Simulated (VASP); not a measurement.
# LiNbO3 (R-3) in VASP: notebook

The runs below take LiNbO3 through single point, with LDA.

All numbers are computed with VASP 6.6.1; they aren't measurements. Logs are shortened: lines on timing, memory, paths and dates and some standing lists are left out, and cuts for length are marked.

### Step 1. The cell of the first run

It takes space group R-3 (No. 148, trigonal). The conventional cell has a = 5.146 Å, b = 5.146 Å, c = 12.751 Å, α = 90.00°, β = 90.00°, γ = 120.00°. Li (site symmetry 3) has 6 O at 2.07 to 2.11 Å and 1 Nb at 2.71 Å within 2.8 Å. Nb (site symmetry 3) has 6 O at 1.85 to 2.02 Å within 2.5 Å. Within 2.5 Å of O (site symmetry 1) lie 2 Nb at 1.85 to 2.02 Å and 2 Li at 2.07 to 2.11 Å and 1 O at 2.43 Å.

### Step 2. Single point, LDA (strain +0.000 along x and y, -0.080 along z)

File INCAR:

```
SYSTEM = LiNbO3
PREC = Accurate ; ENCUT = 520
EDIFF = 1E-6 ; ISMEAR = 0
SIGMA = 0.05 ; LREAL = .FALSE.
LASPH = .TRUE. ; NELM = 60
ALGO = Normal ; ISIF = 2
LWAVE = .FALSE. ; LCHARG = .TRUE.
LELF = .TRUE. ; LVHAR = .TRUE.
NBANDS = 45
```

File KPOINTS:

```
Automatic mesh
0
G
  6 6 6
  0 0 0
```

File POSCAR:

```
LiNbO3
1.0
    2.5728411689      1.4854305414      4.2502102272
   -2.5728411689      1.4854305414      4.2502102272
    0.0000000000     -2.9708610829      4.2502102272
Li Nb O
2 2 6
Direct
    0.3567148015      0.3567148015      0.3567148015
    0.6432851985      0.6432851985      0.6432851985
    0.1441166009      0.1441166009      0.1441166009
    0.8558833991      0.8558833991      0.8558833991
    0.5602157306      0.9564037440      0.2200140673
    0.2200140673      0.5602157306      0.9564037440
    0.9564037440      0.2200140673      0.5602157306
    0.4397842694      0.0435962560      0.7799859327
    0.7799859327      0.4397842694      0.0435962560
    0.0435962560      0.7799859327      0.4397842694
```

Potentials or basis: VASP PAW LDA potentials, release 64 (Li_sv, Nb_sv, O).

Run with:

```console
> cat potpaw_LDA.64/Li_sv/POTCAR potpaw_LDA.64/Nb_sv/POTCAR potpaw_LDA.64/O/POTCAR > POTCAR
> mpirun -np 1 vasp_std > vasp.out
```

OUTCAR:

```text
SYSTEM = LiNbO3
   PREC = Accurate
   ENCUT = 520
   EDIFF = 1E-6
   ISMEAR = 0
   LREAL = .FALSE.
   LASPH = .TRUE.
   NELM = 60
   ISIF = 2

 ion  position               nearest neighbor table
   1  0.357  0.357  0.357-   9 2.07   8 2.07  10 2.07   7 2.11   6 2.11   5 2.11   3 2.71
   2  0.643  0.643  0.643-   6 2.07   5 2.07   7 2.07  10 2.11   9 2.11   8 2.11   4 2.71
   3  0.144  0.144  0.144-  10 1.85   8 1.85   9 1.85   6 2.02   7 2.02   5 2.02   1 2.71   4 3.03
                             4 3.03   4 3.03
   4  0.856  0.856  0.856-   7 1.85   5 1.85   6 1.85   9 2.02  10 2.02   8 2.02   2 2.71   3 3.03
                             3 3.03   3 3.03
   5  0.560  0.956  0.220-   4 1.85   3 2.02   2 2.07   1 2.11
   6  0.220  0.560  0.956-   4 1.85   3 2.02   2 2.07   1 2.11
   7  0.956  0.220  0.560-   4 1.85   3 2.02   2 2.07   1 2.11
   8  0.440  0.044  0.780-   3 1.85   4 2.02   1 2.07   2 2.11
   9  0.780  0.440  0.044-   3 1.85   4 2.02   1 2.07   2 2.11
  10  0.044  0.780  0.440-   3 1.85   4 2.02   1 2.07   2 2.11

  LATTYP: Found a trigonal (rhomboedric) cell.
 ALAT       =     5.1855860372
 COS(alpha) =     0.5076655111

  Lattice vectors:

 A1 = (   2.5728411689,   1.4854305414,   4.2502102272)
 A2 = (  -2.5728411689,   1.4854305414,   4.2502102272)
 A3 = (   0.0000000000,  -2.9708610829,   4.2502102272)

Analysis of symmetry for initial positions (statically):
=====================================================================
 Subroutine PRICEL returns:
 Original cell was already a primitive cell.

 Routine SETGRP: Setting up the symmetry group for a
 trigonal (rhombohedral) supercell.

 Subroutine GETGRP returns: Found  6 space group operations
 (whereof  6 operations were pure point group operations)
 out of a pool of 12 trial point group operations.

The static configuration has the point symmetry S_6 .

Analysis of symmetry for dynamics (positions and initial velocities):
=====================================================================
 Subroutine PRICEL returns:
 Original cell was already a primitive cell.

 Routine SETGRP: Setting up the symmetry group for a
 trigonal (rhombohedral) supercell.

 Subroutine GETGRP returns: Found  6 space group operations
 (whereof  6 operations were pure point group operations)
 out of a pool of 12 trial point group operations.

The dynamic configuration has the point symmetry S_6 .

 Subroutine INISYM returns: Found  6 space group operations
 (whereof  6 operations are pure point group operations),
[... 122 lines left out ...]
   PSTRESS=    0.0 pullay stress
   NELECT =      68.0000    total number of electrons
   NUPDOWN=      -1.0000    fix difference up-down
   EMIN   =  10.00;   EMAX   =-10.00  energy-range for DOS
   EFERMI =   0.00;   METHOD = LEGACY
   ISMEAR =     0;   SIGMA  =   0.05  broadening in eV -4-tet -1-fermi 0-gaus
   EFERMI_NEDOS =   21; number of points for ismear=-14 and -15
   IALGO  =     38    algorithm
   IMIX   =      4    mixing-type and parameters
     AMIX     =   0.40;   BMIX     =  1.00
     AMIX_MAG =   1.60;   BMIX_MAG =  1.00
  volume/ion in A,a.u.               =       9.75        65.77
  Fermi-wavevector in a.u.,A,eV,Ry     =   1.452007  2.743896 28.685507  2.108325
  Thomas-Fermi vector in A             =   2.569439
   LORBIT       =      0    0 simple, 1 ext, 2 COOP (PROOUT), +10 PAW based schemes
   GGA     = CA    functional components
   LHFCALC =     F    Hartree Fock is set to
   AEXX    =    0.0000 exact exchange contribution
   IVDW    =     0    specifies the selected vdW correction
   LEPSILON=     F    determine dielectric tensor
   LRPA    =     F    only Hartree local field effects (RPA)
 non-spin polarized calculation
 Gauss-broadening in eV      SIGMA  =   0.05
  energy-cutoff  :      520.00
  volume of cell :       97.46
 maximum number of plane-waves:      2667
 NGX is ok and might be reduce to    40
   NGX = 19   NGY = 19   NGZ = 19

 number of electron      68.0000002 magnetization

 Free energy of the ion-electron system (eV)
  ---------------------------------------------------
  ext. energy  EPLUGINS =         0.00000000
  ---------------------------------------------------
  free energy    TOTEN  =       -86.52684825 eV

  energy without entropy =      -86.52684825  energy(sigma->0) =      -86.52684825

 E-fermi :   4.3598     XC(G=0): -11.7411

 val. band max:        4.0953191102   @ k =  -0.3333  -0.3333   0.1667
 cond. band min:       7.8940696829   @ k =   0.5000   0.5000   0.5000
 fundamental gap:      3.7987505727
 Fermi energy:         4.3598102284

 k-point     1 :       0.0000    0.0000    0.0000
  band No.  band energies     occupation
      1     -49.4053      2.00000
      2     -49.2868      2.00000
      3     -37.0717      2.00000
      4     -37.0548      2.00000
      5     -26.3129      2.00000
      6     -26.3129      2.00000
[... 1141 lines left out ...]
     44      13.7509      0.00000
     45      13.8727      0.00000

 [... further k-points ...]

------------------------ aborting loop because EDIFF is reached ----------------------------------------

  FORCE on cell =-STRESS in cart. coord.  units (eV):
  Direction    XX          YY          ZZ          XY          YZ          ZX
  --------------------------------------------------------------------------------------
  -------------------------------------------------------------------------------------
  Total        7.8303054      7.8303054     15.4951513     -0.0000001     -0.0000000      0.0000000
  in kB      128.7248208    128.7248208    254.7296020     -0.0000009     -0.0000000      0.0000000
  external PRESSURE =     170.7264145 kB  Pullay stress =       0.0000000 kB

 VOLUME and BASIS-vectors are now :
 -----------------------------------------------------------------------------
  energy-cutoff  :      520.00
  volume of cell :       97.46
      direct lattice vectors                 reciprocal lattice vectors
     2.572841169  1.485430541  4.250210227     0.194337686  0.112200916  0.078427493
    -2.572841169  1.485430541  4.250210227    -0.194337686  0.112200916  0.078427493
     0.000000000 -2.970861083  4.250210227     0.000000000 -0.224401831  0.078427493

 POSITION                                       TOTAL-FORCE (eV/Angst)
 -----------------------------------------------------------------------------------
      0.00000     -0.00000      4.54834         0.000000     -0.000000      0.325325
      0.00000     -0.00000      8.20229         0.000000      0.000000     -0.325325
      0.00000     -0.00000      1.83758         0.000000      0.000000     -0.315406
      0.00000     -0.00000     10.91305         0.000000     -0.000000      0.315406
     -1.01933      1.59920      7.38106        -0.096390     -0.955651      1.414860
     -0.87528     -1.68237      7.38106         0.875813      0.394349      1.414860
      1.89461      0.08316      7.38106        -0.779423      0.561302      1.414860
      1.01933     -1.59920      5.36957         0.096390      0.955651     -1.414860
      0.87528      1.68237      5.36957        -0.875813     -0.394349     -1.414860
     -1.89461     -0.08316      5.36957         0.779423     -0.561302     -1.414860
 -----------------------------------------------------------------------------------
    total drift:                                0.000000     -0.000000      0.000000

  FREE ENERGIE OF THE ION-ELECTRON SYSTEM (eV)
  ---------------------------------------------------
  free  energy   TOTEN  =       -86.5268482452 eV

  energy  without entropy=      -86.5268482452  energy(sigma->0) =      -86.52684825
```

OSZICAR:

```text
N       E                     dE             d eps       ncg     rms          rms(c)
DAV:   1     0.785947493567E+03    0.78595E+03   -0.36551E+04  3600   0.161E+03
DAV:   2    -0.270234059883E+02   -0.81297E+03   -0.78058E+03  4615   0.596E+02
DAV:   3    -0.982379124327E+02   -0.71215E+02   -0.70695E+02  6024   0.161E+02
DAV:   4    -0.103428151974E+03   -0.51902E+01   -0.51755E+01  6528   0.333E+01
DAV:   5    -0.103782640417E+03   -0.35449E+00   -0.35438E+00  5448   0.764E+00    0.288E+01
DAV:   6    -0.867112293080E+02    0.17071E+02   -0.71703E+01  5368   0.553E+01    0.932E+00
DAV:   7    -0.866108412180E+02    0.10039E+00   -0.75712E+00  6344   0.165E+01    0.652E+00
DAV:   8    -0.865245717390E+02    0.86269E-01   -0.60655E-01  5720   0.523E+00    0.147E+00
DAV:   9    -0.865258563503E+02   -0.12846E-02   -0.73849E-02  6168   0.179E+00    0.732E-01
DAV:  10    -0.865268990505E+02   -0.10427E-02   -0.14128E-02  4800   0.751E-01    0.920E-02
DAV:  11    -0.865268181178E+02    0.80933E-04   -0.14568E-03  5288   0.279E-01    0.457E-02
DAV:  12    -0.865268472961E+02   -0.29178E-04   -0.14705E-04  5856   0.728E-02    0.955E-03
DAV:  13    -0.865268482426E+02   -0.94651E-06   -0.12404E-05  5328   0.203E-02    0.519E-03
DAV:  14    -0.865268482452E+02   -0.25575E-08   -0.66446E-07  2416   0.724E-03
   1 F= -.86526848E+02 E0= -.86526848E+02  d E =-.605865E-15
```

stdout:

```text
POSCAR found type information on POSCAR LiNbO
 POSCAR found :  3 types and      10 ions
 scaLAPACK will be used
 LDA part: xc-table for (Slater(with rela. corr.)+CA(PZ))
 , standard interpolation
 POSCAR, INCAR and KPOINTS ok, starting setup
 FFT: planning ... GRIDC
 FFT: planning ... GRID_SOFT
 FFT: planning ... GRID
 WAVECAR not read
 entering main loop
```

Run time: 5.8 min. Hardware: 1 thread of Intel Xeon 8259CL, shared host; peak memory 0.29 GiB.

What came out:

```yaml
Free_energy: -86.5268 eV
Largest_force: 1.710 eV/Å
Band_gap_on_the_k_mesh: 3.80 eV (least direct gap 3.99 eV)
```

Forces in eV/Å, atoms in the order of the input:
```
Li   0.000  0.000  0.325
Li   0.000  0.000 -0.325
Nb   0.000  0.000 -0.315
Nb   0.000  0.000  0.315
O   -0.096 -0.956  1.415
O    0.876  0.394  1.415
O   -0.779  0.561  1.415
O    0.096  0.956 -1.415
O   -0.876 -0.394 -1.415
O    0.779 -0.561 -1.415
```

Caveat: the cell differs from its parent crystal (strain +0.000 along x and y, -0.080 along z); the cutoff is under 1.25 times the usual one of these potentials, so pressure, stress and relaxed cells hold a basis-set (Pulay) error; forces of over 1 eV/Å act on the atoms, so gaps and moduli don't describe the material at rest.

### Step 3. Single point, LDA (strain -0.040 along x and y, +0.000 along z)

File INCAR:

```
  PREC = Accurate
  ENCUT = 520
  EDIFF = 1E-7
  ISMEAR = 0
  SIGMA = 0.05
  LREAL = False
  LASPH = True
  NELM = 100
  ALGO = Normal
  ISIF = 2
  LWAVE = False
  LCHARG = False
  GGA = CA
  NBANDS = 45
```

File KPOINTS:

```
regular mesh
0
Gamma
  6 6 6
```

POSCAR, as its differences from that of step 2:

```diff
@@ -2,5 +2,5 @@
 1.0
-    2.5728411689      1.4854305414      4.2502102272
-   -2.5728411689      1.4854305414      4.2502102272
-    0.0000000000     -2.9708610829      4.2502102272
+    2.4699275221      1.4260133198      4.6197937252
+   -2.4699275221      1.4260133198      4.6197937252
+    0.0000000000     -2.8520266396      4.6197937252
 Li Nb O
```

Potentials or basis: VASP PAW LDA potentials, release 64 (Li_sv, Nb_sv, O).

Run with:

```console
> cat potpaw_LDA.64/Li_sv/POTCAR potpaw_LDA.64/Nb_sv/POTCAR potpaw_LDA.64/O/POTCAR > POTCAR
> mpirun -np 1 vasp_std > vasp.out
```

Wall time 6 min (1 thread of Intel Xeon 8259CL, shared host); peak memory 0.29 GiB.

The run converged. Its results:

```yaml
Free_energy: -86.4527 eV
Largest_force: 1.810 eV/Å
Band_gap_on_the_k_mesh: 4.28 eV (least direct gap 4.31 eV)
```

Forces on the atoms (eV/Å):
```
Li   0.000  0.000 -0.111
Li   0.000  0.000  0.111
Nb   0.000  0.000  0.579
Nb   0.000  0.000 -0.579
O   -0.345 -1.362  1.141
O    1.352  0.382  1.141
O   -1.007  0.980  1.141
O    0.345  1.362 -1.141
O   -1.352 -0.382 -1.141
O    1.007 -0.980 -1.141
```

Levels at points of the mesh, in eV from the valence-band top:
| k point | band 31 | band 32 | band 33 | band 34 | band 35 | band 36 | band 37 | band 38 |
| --- | --- | --- | --- | --- | --- | --- | --- | --- |
| (0.00, 0.00, 0.00) | -0.66 | -0.43 | -0.27 | -0.27 | 4.82 | 5.37 | 5.37 | 5.56 |
| (0.50, 0.00, 0.00) | -0.44 | -0.30 | -0.13 | -0.11 | 4.28 | 4.44 | 5.26 | 5.49 |
| (0.50, 0.50, 0.00) | -0.48 | -0.32 | -0.24 | -0.08 | 4.39 | 4.90 | 5.29 | 5.36 |
| (0.50, 0.50, 0.50) | -0.36 | -0.36 | -0.35 | -0.35 | 5.18 | 5.40 | 5.40 | 5.57 |

Caveat: the cell differs from its parent crystal (strain -0.040 along x and y, +0.000 along z); the cutoff is under 1.25 times the usual one of these potentials, so pressure, stress and relaxed cells hold a basis-set (Pulay) error; forces of over 1 eV/Å act on the atoms, so gaps and moduli don't describe the material at rest.

### Step 4. Single point, LDA (strain -0.040 along x and y, +0.040 along z)

File INCAR:

```
SYSTEM = LiNbO3
ALGO = Normal ; EDIFF = 1E-6
ENCUT = 520 ; GGA = CA
ISIF = 2 ; ISMEAR = 0
LASPH = .True. ; LCHARG = .False.
LREAL = .False. ; LWAVE = .False.
NBANDS = 45 ; NELM = 60
PREC = Accurate ; SIGMA = 0.05
```

File KPOINTS:

```
k-points
0
Gamma
  6 6 6
  0 0 0
```

POSCAR, as its differences from that of step 3:

```diff
@@ -2,5 +2,5 @@
 1.0
-    2.4699275221      1.4260133198      4.6197937252
-   -2.4699275221      1.4260133198      4.6197937252
-    0.0000000000     -2.8520266396      4.6197937252
+    2.4699275221      1.4260133198      4.8045854742
+   -2.4699275221      1.4260133198      4.8045854742
+    0.0000000000     -2.8520266396      4.8045854742
 Li Nb O
```

Run with:

```console
> cat potpaw_LDA.64/Li_sv/POTCAR potpaw_LDA.64/Nb_sv/POTCAR potpaw_LDA.64/O/POTCAR > POTCAR
> mpirun -np 1 vasp_std > vasp.out
```

It took 9.2 min on 1 thread of Intel Xeon 8259CL, shared host; peak memory 0.3 GiB.

It converged, with:

- Free energy: -86.6196 eV
- Largest force: 1.002 eV/Å
- Band gap on the k mesh: 4.09 eV (least direct gap 4.14 eV)

Forces on the atoms (eV/Å):
```
Li   0.000  0.000 -0.168
Li   0.000  0.000  0.168
Nb   0.000  0.000  0.528
Nb   0.000  0.000 -0.528
O   -0.242 -0.882  0.410
O    0.885  0.231  0.410
O   -0.643  0.650  0.410
O    0.242  0.882 -0.410
O   -0.885 -0.231 -0.410
O    0.643 -0.650 -0.410
```

Levels at points of the mesh, in eV from the valence-band top:
| k point | band 30 | band 31 | band 32 | band 33 | band 34 | band 35 | band 36 | band 37 | band 38 | band 39 |
| --- | --- | --- | --- | --- | --- | --- | --- | --- | --- | --- |
| (0.00, 0.00, 0.00) | -0.60 | -0.60 | -0.45 | -0.25 | -0.25 | 4.62 | 5.18 | 5.18 | 5.47 | 5.47 |
| (0.50, 0.00, 0.00) | -0.89 | -0.44 | -0.29 | -0.14 | -0.11 | 4.09 | 4.27 | 5.11 | 5.24 | 6.01 |
| (0.50, 0.50, 0.00) | -0.81 | -0.57 | -0.33 | -0.25 | -0.04 | 4.23 | 4.65 | 5.07 | 5.18 | 6.00 |
| (0.50, 0.50, 0.50) | -0.53 | -0.32 | -0.32 | -0.32 | -0.32 | 5.16 | 5.16 | 5.21 | 5.32 | 5.58 |

Caveat: the cell differs from its parent crystal (strain -0.040 along x and y, +0.040 along z); the cutoff is under 1.25 times the usual one of these potentials, so pressure, stress and relaxed cells hold a basis-set (Pulay) error; forces of over 1 eV/Å act on the atoms, so gaps and moduli don't describe the material at rest. A k mesh can miss the band edges.

### Step 5. The runs side by side

| cell | gap on the mesh (eV) | largest force (eV/Å) |
| --- | --- | --- |
| a = 5.186 Å, angles 59.5°, 10 atoms | 3.80 | 1.71 |
| a = 5.429 Å, angles 54.1°, 10 atoms | 4.28 | 1.81 |
| a = 5.587 Å, angles 52.5°, 10 atoms | 4.09 | 1.00 |

Alike in all rows: task single point; level LDA; potentials or basis VASP PAW LDA potentials, release 64 (Li_sv, Nb_sv, O); no spin polarisation; k mesh 6 × 6 × 6; cutoff (eV) 520; smearing gaussian 0.05 eV.

Caveats: the cutoff is under 1.25 times the usual one of these potentials, so pressure, stress and relaxed cells hold a basis-set (Pulay) error; forces of over 1 eV/Å act on the atoms, so gaps and moduli don't describe the material at rest.

Total energies depend on the potentials used, so only differences within one code and one set of settings carry meaning.
